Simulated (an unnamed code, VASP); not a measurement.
## One calculation of Zr, two programs

```
CELL_PARAMETERS angstrom
0.00000 2.26334 2.26334
2.26334 0.00000 2.26334
2.26334 2.26334 0.00000
ATOMIC_POSITIONS crystal
Zr 0.00000 0.00000 0.00000
```

Alike in both runs: functional PBE; k mesh 6 × 6 × 6; occupations gaussian, width 0.1 eV; no spin polarisation.

The unnamed code relaxed the structure, and its values are those at the end. VASP's run is a single point on that final structure, the one shown.

```csv
,VASP,unnamed code
version,VASP 6.6.1,unnamed code
potentials or method,"VASP PAW PBE potentials, release 64 (Zr_sv), cutoff 500 eV","scalar-relativistic, plane waves, PAW"
valence electrons in the cell,12,12
```

```csv
,VASP,unnamed code,unnamed code less VASP
gap on the k mesh at the Fermi level (eV),none,none,-
pressure (GPa),0.0,0.0,-0.04
```

A gap of «none» marks a metal or a gap that the smearing closes.

The k mesh is coarse, so the values compare programs but aren't converged.

Cost of the runs:

|  | unnamed code | VASP |
| --- | --- | --- |
| wall time | 0.67 s | not given |
| run on | 2 threads | 1 core |
| processor | AMD EPYC 9B45 (Zen 5) | AMD EPYC 7R43 (Zen 3) |
| launch command | `dft run input.yaml --threads 2 --pin off --max-ram 5120MiB --backend cpu --events-out ev --progress --plain --runs-dir out` | `mpirun -np 1 vasp_std > vasp.out` |

Each run was timed once on a shared host, so it is rough. The unnamed code's time covers its whole relaxation, of 5 steps. The unnamed code was a development build.
